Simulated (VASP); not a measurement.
# MgBrF in VASP: single point with HSE06

Aim: the single point of MgBrF with HSE06.

Program: VASP 6.6.1. These are calculated values, not measurements. Logs are shortened: lines on timing, memory, paths and dates and some standing lists are left out, and cuts for length are marked.

### 1 The cell of the first run

The cell holds a slab with vacuum, 3 atoms: a = 3.482 Å, b = 3.482 Å, c = 28.988 Å, α = 90.00°, β = 90.00°, γ = 120.00°.

### 2 Single point, HSE06

Contents of POSCAR:

```
MgBrF
1.0
    3.4823472129      0.0000000000      0.0000000000
   -1.7411736064      3.0158011512      0.0000000000
    0.0000000000      0.0000000000     28.9875577360
Mg F Br
1 1 1
Direct
    0.0000000000      0.0000000000      0.3197334480
    0.3333333333      0.6666666667      0.3479914313
    0.6666666667      0.3333333333      0.2637092292
```

Contents of INCAR.step1:

```
SYSTEM = MgBrF
PREC     = Accurate       ! precision mode
ENCUT    = 520            ! plane-wave cutoff, eV
EDIFF    = 1E-5           ! SCF threshold, eV
ISMEAR   = -1             ! smearing method
SIGMA    = 0.02           ! smearing width, eV
LREAL    = .FALSE.        ! projectors in reciprocal space
LASPH    = .TRUE.         ! aspherical terms in the spheres
NELM     = 100            ! most SCF steps
ALGO     = Normal         ! electronic algorithm
ISIF     = 2              ! what is computed and relaxed
LWAVE    = .TRUE.         ! write WAVECAR
LCHARG   = .FALSE.        ! write CHGCAR
LDIPOL   = .TRUE.       
IDIPOL   = 3            
DIPOL    = 0.5 0.5 0.310
NBANDS   = 15             ! bands
GGA      = PE             ! functional
```

Contents of INCAR.step2:

```
SYSTEM = MgBrF
PREC     = Accurate       ! precision mode
ENCUT    = 520            ! plane-wave cutoff, eV
EDIFF    = 1E-6           ! SCF threshold, eV
ISMEAR   = -1             ! smearing method
SIGMA    = 0.02           ! smearing width, eV
LREAL    = .FALSE.        ! projectors in reciprocal space
LASPH    = .TRUE.         ! aspherical terms in the spheres
NELM     = 100            ! most SCF steps
ALGO     = Normal         ! electronic algorithm
ISIF     = 2              ! what is computed and relaxed
LWAVE    = .FALSE.        ! write WAVECAR
LCHARG   = .FALSE.        ! write CHGCAR
LDIPOL   = .TRUE.       
IDIPOL   = 3            
DIPOL    = 0.5 0.5 0.310
GGA      = PE             ! functional
LHFCALC  = .TRUE.         ! exact exchange
HFSCREEN = 0.2079         ! screening, 1/A
PRECFOCK = Normal       
NBANDS   = 15             ! bands
ISTART   = 1
```

Contents of KPOINTS:

```
regular mesh
0
G
  6 6 1
  0 0 0
```

Potentials or basis: VASP PAW PBE potentials, release 64 (Mg, F, Br).

Launch:

```
$ cat potpaw_PBE.64/Mg/POTCAR potpaw_PBE.64/F/POTCAR potpaw_PBE.64/Br/POTCAR > POTCAR
$ cp INCAR.step1 INCAR
$ mpirun -np 1 vasp_std > vasp.out
$ cp INCAR.step2 INCAR
$ mpirun -np 1 vasp_std > vasp.out
```

OUTCAR:

```text
SYSTEM = MgBrF
   PREC = Accurate
   ENCUT = 520
   EDIFF = 1E-6
   ISMEAR = -1
   LREAL = .FALSE.
   LASPH = .TRUE.
   NELM = 100
   ISIF = 2
   GGA = PE
   LHFCALC = .TRUE.
   HFSCREEN = 0.2079
   PRECFOCK = Normal
   ISTART = 1

 ion  position               nearest neighbor table
   1  0.000  0.000  0.320-   2 2.17   2 2.17   2 2.17   3 2.58   3 2.58   3 2.58
   2  0.333  0.667  0.348-   1 2.17   1 2.17   1 2.17
   3  0.667  0.333  0.264-   1 2.58   1 2.58   1 2.58

  LATTYP: Found a hexagonal cell.
 ALAT       =     3.4823472129
 C/A-ratio  =     8.3241434480

  Lattice vectors:

 A1 = (   3.4823472129,   0.0000000000,   0.0000000000)
 A2 = (  -1.7411736064,   3.0158011512,   0.0000000000)
 A3 = (   0.0000000000,   0.0000000000,  28.9875577360)

Analysis of symmetry for initial positions (statically):
=====================================================================
 Subroutine PRICEL returns:
 Original cell was already a primitive cell.

 Routine SETGRP: Setting up the symmetry group for a
 hexagonal supercell.

 Subroutine GETGRP returns: Found  6 space group operations
 (whereof  6 operations were pure point group operations)
 out of a pool of 24 trial point group operations.

The static configuration has the point symmetry C_3v.

Analysis of symmetry for dynamics (positions and initial velocities):
=====================================================================
 Subroutine PRICEL returns:
 Original cell was already a primitive cell.

 Routine SETGRP: Setting up the symmetry group for a
 hexagonal supercell.

 Subroutine GETGRP returns: Found  6 space group operations
 (whereof  6 operations were pure point group operations)
 out of a pool of 24 trial point group operations.

The dynamic configuration has the point symmetry C_3v.

 Subroutine INISYM returns: Found  6 space group operations
 (whereof  6 operations are pure point group operations),
 and found     1 'primitive' translations

----------------------------------------------------------------------------------------

                                     Primitive cell

  volume of cell :     304.4293

  direct lattice vectors                    reciprocal lattice vectors
     3.482347213  0.000000000  0.000000000     0.287162635  0.165793424  0.000000000
    -1.741173606  3.015801151  0.000000000     0.000000000  0.331586849  0.000000000
     0.000000000  0.000000000 28.987557736     0.000000000  0.000000000  0.034497560

  length of vectors
     3.482347213  3.482347213 28.987557736     0.331586849  0.331586849  0.034497560

  position of ions in fractional coordinates (direct lattice)
     0.000000000  0.000000000  0.319733448
     0.333333333  0.666666667  0.347991431
     0.666666667  0.333333333  0.263709229

  ion indices of the primitive-cell ions
   primitive index   ion index
                 1           1
                 2           2
                 3           3

----------------------------------------------------------------------------------------

 KPOINTS: regular mesh

Automatic generation of k-mesh.
 Grid dimensions read from file:
 generate k-points for:    6    6    1

 Generating k-lattice:

  Cartesian coordinates                     Fractional coordinates (reciprocal lattice)
     0.047860439  0.027632237  0.000000000     0.166666667  0.000000000  0.000000000
     0.000000000  0.055264475  0.000000000     0.000000000  0.166666667  0.000000000
     0.000000000  0.000000000  0.034497560     0.000000000  0.000000000  1.000000000

  Length of vectors
     0.055264475  0.055264475  0.034497560

  Shift w.r.t. Gamma in fractional coordinates (k-lattice)
     0.000000000  0.000000000  0.000000000

 Subroutine IBZKPT returns following result:
 ===========================================

 Found      7 irreducible k-points:

 Following reciprocal coordinates:
            Coordinates               Weight
  0.000000  0.000000  0.000000      1.000000
  0.166667 -0.000000  0.000000      6.000000
  0.333333 -0.000000  0.000000      6.000000
  0.500000 -0.000000  0.000000      3.000000
  0.166667  0.166667  0.000000      6.000000
  0.333333  0.166667  0.000000     12.000000
  0.333333  0.333333  0.000000      2.000000
   k-points           NKPTS =      7   k-points in BZ     NKDIM =     36   number of bands    NBANDS=     15
   number of dos      NEDOS =    301   number of ions     NIONS =      3
   total plane-waves  NPLWV = 169344
   dimension x,y,z NGX =    28 NGY =   28 NGZ =  216
   dimension x,y,z NGXF=    56 NGYF=   56 NGZF=  432
   ions per type =               1   1   1
   NGX,Y,Z   is equivalent  to a cutoff of  13.37, 13.37, 12.39 a.u.
   NGXF,Y,Z  is equivalent  to a cutoff of  26.73, 26.73, 24.78 a.u.
 SYSTEM =  MgBrF
   PREC   = accura    normal or accurate (medium, high low for compatibility)
   ISTART =      1    job   : 0-new  1-cont  2-samecut
   ICHARG =      0    charge: 1-file 2-atom 10-const
   ISPIN  =      1    spin polarized calculation?
   LNONCOLLINEAR =      F non collinear calculations
   LSORBIT =      F    spin-orbit coupling
   LASPH  =      T    aspherical Exc in radial PAW
   ENCUT  =  520.0 eV  38.22 Ry    6.18 a.u.   6.47  6.47 53.90*2*pi/ulx,y,z
   NELM   =    100;   NELMIN=  2; NELMDL=  0     # of ELM steps
   EDIFF  = 0.1E-05   stopping-criterion for ELM
   LREAL  =      F    real-space projection
   EDIFFG = 0.1E-04   stopping-criterion for IOM
   NSW    =      0    number of steps for IOM
   IBRION =     -1    ionic relax: 0-MD 1-quasi-New 2-CG
   NFREE  =      0    steps in history (QN), initial steepest desc. (CG)
   ISIF   =      2    stress and relaxation
   ISYM   =      3    0-nonsym 1-usesym 2-fastsym
   POTIM  = 0.5000    time-step for ionic-motion
   TEBEG  =    0.0;   TEEND  =   0.0 temperature during run
   PSTRESS=    0.0 pullay stress
   NELECT =      16.0000    total number of electrons
   NUPDOWN=      -1.0000    fix difference up-down
   EMIN   =  10.00;   EMAX   =-10.00  energy-range for DOS
   EFERMI =   0.00;   METHOD = LEGACY
   ISMEAR =    -1;   SIGMA  =   0.02  broadening in eV -4-tet -1-fermi 0-gaus
   EFERMI_NEDOS =   21; number of points for ismear=-14 and -15
   IALGO  =     38    algorithm
   IMIX   =      1    mixing-type and parameters
     AMIX     =   0.40;   BMIX     =  1.00
     AMIX_MAG =   1.60;   BMIX_MAG =  1.00
  volume/ion in A,a.u.               =     101.48       684.80
  Fermi-wavevector in a.u.,A,eV,Ry     =   0.613224  1.158826  5.116390  0.376044
  Thomas-Fermi vector in A             =   1.669797
   LORBIT       =      0    0 simple, 1 ext, 2 COOP (PROOUT), +10 PAW based schemes
   GGA     = PE    functional components
   LHFCALC =     T    Hartree Fock is set to
   PRECFOCK=normal    Normal, Fast or Accurate (Low or Medium for compatibility)
   ENCUT4O =  -1.0   cutoff for four orbital integrals eV
   NKREDX  =     1    reduce k-point grid by
   NKREDY  =     1    reduce k-point grid by
   NKREDZ  =     1    reduce k-point grid by
   AEXX    =    0.2500 exact exchange contribution
   HFSCREEN=    0.2079 screening length (either q_TF or 0.3 A-1)
   HFSCREENC=   0.2079 screening length for correlation (either q_TF or 0.3 A-1)
   ENCUTFOCK=  -1.0 apply spherical cutoff to Coloumb kernel
   IVDW    =     0    specifies the selected vdW correction
   LEPSILON=     F    determine dielectric tensor
   LRPA    =     F    only Hartree local field effects (RPA)
 non-spin polarized calculation
  energy-cutoff  :      520.00
  volume of cell :      304.43
 maximum number of plane-waves:      8291
 NGX is ok and might be reduce to    28
  NGX = 20; NGY = 20; NGZ =168

 number of electron      15.9999999 magnetization

 dipolmoment           0.000000      0.000000     -0.087167 electrons x Angstroem

 Free energy of the ion-electron system (eV)
  ---------------------------------------------------
  ext. energy  EPLUGINS =         0.00000000
  ---------------------------------------------------
  free energy    TOTEN  =       -14.31224763 eV

  energy without entropy =      -14.31224763  energy(sigma->0) =      -14.31224763

 E-fermi :  -4.7898     XC(G=0):  -1.7000

 val. band max:       -5.2305151527   @ k =   0.0000   0.0000   0.0000
 cond. band min:      -1.2426985028   @ k =   0.0000   0.0000   0.0000
 fundamental gap:      3.9878166499
 Fermi energy:        -4.7897722142

 k-point     1 :       0.0000    0.0000    0.0000
  band No.  band energies     occupation
      1     -30.8429      2.00000
      2     -20.8195      2.00000
      3     -10.9909      2.00000
      4     -10.7260      2.00000
      5     -10.7260      2.00000
      6      -8.0494      2.00000
      7      -5.2305      2.00000
      8      -5.2305      2.00000
      9      -1.2427      0.00000
     10       0.3298      0.00000
     11       0.8697      0.00000
     12       1.5534      0.00000
     13       1.9432      0.00000
     14       2.5583      0.00000
     15       2.7086      0.00000

 k-point     2 :       0.1667   -0.0000    0.0000
  band No.  band energies     occupation
      1     -30.8188      2.00000
      2     -20.6227      2.00000
      3     -11.1003      2.00000
      4     -10.8554      2.00000
      5     -10.7768      2.00000
      6      -7.8105      2.00000
      7      -6.5585      2.00000
      8      -5.5102      2.00000
      9      -0.6429      0.00000
     10       0.8024      0.00000
     11       1.3441      0.00000
     12       2.0280      0.00000
     13       2.3852      0.00000
     14       3.0249      0.00000
     15       3.2116      0.00000
[... 59 lines left out ...]
      3     -11.6918      2.00000
      4     -11.1084      2.00000
      5     -10.7920      2.00000
      6      -8.8117      2.00000
      7      -7.1454      2.00000
      8      -6.9604      2.00000
      9       1.8258      0.00000
     10       2.9266      0.00000
     11       3.5448      0.00000
     12       3.9525      0.00000
     13       4.3736      0.00000
     14       4.4383      0.00000
     15       4.9060      0.00000

 k-point     7 :       0.3333    0.3333    0.0000
  band No.  band energies     occupation
      1     -30.7343      2.00000
      2     -19.7991      2.00000
      3     -11.5283      2.00000
      4     -11.4418      2.00000
      5     -10.7495      2.00000
      6      -8.5629      2.00000
      7      -8.0221      2.00000
      8      -7.0239      2.00000
      9       2.6795      0.00000
     10       3.6678      0.00000
     11       3.8567      0.00000
     12       4.2513      0.00000
     13       5.5390      0.00000
     14       5.5721      0.00000
     15       5.8915      0.00000

------------------------ aborting loop because EDIFF is reached ----------------------------------------

 vacuum level on the upper side and lower side of the slab       (xc-potential included)        -0.889         0.614

  FORCE on cell =-STRESS in cart. coord.  units (eV):
  Direction    XX          YY          ZZ          XY          YZ          ZX
  --------------------------------------------------------------------------------------
  -------------------------------------------------------------------------------------
  Total       -0.1024981     -0.1024981     -0.0701269     -0.0000000      0.0000000      0.0000000
  in kB       -0.5394361     -0.5394361     -0.3690699     -0.0000000      0.0000000      0.0000000
  external PRESSURE =      -0.4826474 kB  Pullay stress =       0.0000000 kB

 VOLUME and BASIS-vectors are now :
 -----------------------------------------------------------------------------
  energy-cutoff  :      520.00
  volume of cell :      304.43
      direct lattice vectors                 reciprocal lattice vectors
     3.482347213  0.000000000  0.000000000     0.287162635  0.165793424  0.000000000
    -1.741173606  3.015801151  0.000000000     0.000000000  0.331586849  0.000000000
     0.000000000  0.000000000 28.987557736     0.000000000  0.000000000  0.034497560

 POSITION                                       TOTAL-FORCE (eV/Angst)
 -----------------------------------------------------------------------------------
      0.00000      0.00000      9.26829        -0.000000      0.000000     -0.013025
     -0.00000      2.01053     10.08742         0.000000      0.000000     -0.013415
      1.74117      1.00527      7.64429         0.000000     -0.000000      0.026440
 -----------------------------------------------------------------------------------
    total drift:                                0.000000     -0.000000     -0.000396

  FREE ENERGIE OF THE ION-ELECTRON SYSTEM (eV)
  ---------------------------------------------------
  free  energy   TOTEN  =       -14.3122476299 eV

  energy  without entropy=      -14.3122476299  energy(sigma->0) =      -14.31224763

 vacuum level on the upper side and lower side of the slab         0.440         1.973
```

Wall time 18 min (1 thread of Intel Xeon Platinum 8259CL at 2.50GHz (Skylake/Cascade Lake), shared host); peak memory 0.58 GiB.

Results:

```
Free energy            : -14.3122 eV
Largest force          : 0.026 eV/Å
Band gap on the k mesh : 3.99 eV
```

Forces in eV/Å, atoms in the order of the input:
```
Mg   0.000  0.000 -0.013
F    0.000  0.000 -0.013
Br   0.000  0.000  0.026
```

Levels at points of the mesh, in eV from the valence-band top:
| k point | band 4 | band 5 | band 6 | band 7 | band 8 | band 9 | band 10 | band 11 | band 12 | band 13 |
| --- | --- | --- | --- | --- | --- | --- | --- | --- | --- | --- |
| (0.00, 0.00, 0.00) | -5.50 | -5.50 | -2.82 | 0.00 | 0.00 | 3.99 | 5.56 | 6.10 | 6.78 | 7.17 |
| (0.50, 0.00, 0.00) | -5.69 | -5.64 | -3.90 | -1.92 | -0.99 | 6.86 | 7.96 | 8.31 | 8.93 | 9.59 |

Caveat: the PAW data sets were made with another functional, which shifts forces and pressure a little.
